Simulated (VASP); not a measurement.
Set up this calculation in VASP 6.6.1, as the native input.

```
Task                   : single point
Functional             : PBE
Dispersion             : D3(BJ)
Potentials or basis    : VASP PAW PBE potentials, release 64 (S, Hf_pv)
Cutoff                 : 400 eV
k mesh                 : 12 × 12 × 1
Occupations            : gaussian, width 0.04 eV
Spin                   : no spin polarisation
Dipole correction      : yes
Further INCAR settings : ALGO = Normal; EDIFF = 1e-06; NBANDS = 18; NELMDL = -8
```

The structure of HfS2 lies in POSCAR:

```
HfS2
1.0
    3.5941797334      0.0000000000      0.0000000000
   -1.7970898667      3.1126509549      0.0000000000
    0.0000000000      0.0000000000     22.4800000000
S Hf
2 1
Direct
    0.3333333333      0.6666666667      0.3345931901
    0.6666666667      0.3333333333      0.4650001618
    0.0000000000      0.0000000000      0.3997110781
```

These files were run (other wordings do the same):

INCAR

```
PREC = Accurate ; ENCUT = 400
EDIFF = 1E-6 ; ISMEAR = 0
SIGMA = 0.04 ; LREAL = F
LASPH = T ; NELM = 120
ALGO = Normal ; ISIF = 2
LWAVE = F ; LCHARG = T
LDIPOL = T ; IDIPOL = 3
DIPOL = 0.5 0.5 0.400 ; GGA = PE
IVDW = 12 ; LELF = T
LVHAR = T ; LVACPOTAV = T
NBANDS = 18 ; GGA_COMPAT = F
NELMDL = -8
```

KPOINTS

```
Automatic mesh
0
Gamma
  12 12 1
```

Potentials or basis: VASP PAW PBE potentials, release 64 (S, Hf_pv).

Run with:

```sh
$ cat potpaw_PBE.64/S/POTCAR potpaw_PBE.64/Hf_pv/POTCAR > POTCAR
$ mpirun -np 1 vasp_std > vasp.out
```

It gave:

| Property | Result |
| --- | --- |
| Largest force | 0.076 eV/Å |
| Band gap on the k mesh | 1.14 eV (least direct gap 2.07 eV) |
| Dispersion energy per atom | -0.231 eV |

Caveat: spin-orbit coupling is left out, which moves the levels of the heavy elements.

Wall time 98 s on 1 thread of Intel Xeon 8481C, on a shared host, peak memory 0.28 GiB.
